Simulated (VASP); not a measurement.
A run of VASP 6.6.1:

INCAR

```
PREC = Accurate ; ENCUT = 520
EDIFF = 1E-6 ; ISMEAR = -1
SIGMA = 0.02 ; LREAL = F
LASPH = T ; NELM = 120
ALGO = Normal ; ISIF = 2
LWAVE = F ; LCHARG = F
LDIPOL = T ; IDIPOL = 3
DIPOL = 0.5 0.5 0.303 ; GGA = PS
NBANDS = 20 ; GGA_COMPAT = F
NELMDL = -8
```

The input KPOINTS:

```
regular mesh
0
Gamma
  6 6 1
```

File POSCAR:

```
SnSeO
1.0
    3.4132070511      0.0000000000      0.0000000000
   -1.7066035255      2.9559240146      0.0000000000
    0.0000000000      0.0000000000     29.7091691608
Sn O Se
1 1 1
Direct
    0.3333333333      0.6666666667      0.3123265743
    0.6666666667      0.3333333333      0.3466445678
    0.6666666667      0.3333333333      0.2498391937
```

Potentials or basis: VASP PAW PBE potentials, release 64 (Sn_d, O, Se).

Command:

```bash
$ cat potpaw_PBE.64/Sn_d/POTCAR potpaw_PBE.64/O/POTCAR potpaw_PBE.64/Se/POTCAR > POTCAR
$ mpirun -np 1 vasp_std > vasp.out
```

Hardware: 1 thread of Intel(R) Xeon(R) 6975P-C (Granite Rapids) (shared host).

**Question.** How long does it take, and how much memory?

**Answer.** Run time: 54 s on 1 thread of Intel(R) Xeon(R) 6975P-C (Granite Rapids), with other jobs on the host, peak memory 0.42 GiB. Counts: scf iterations 26, k points 7.
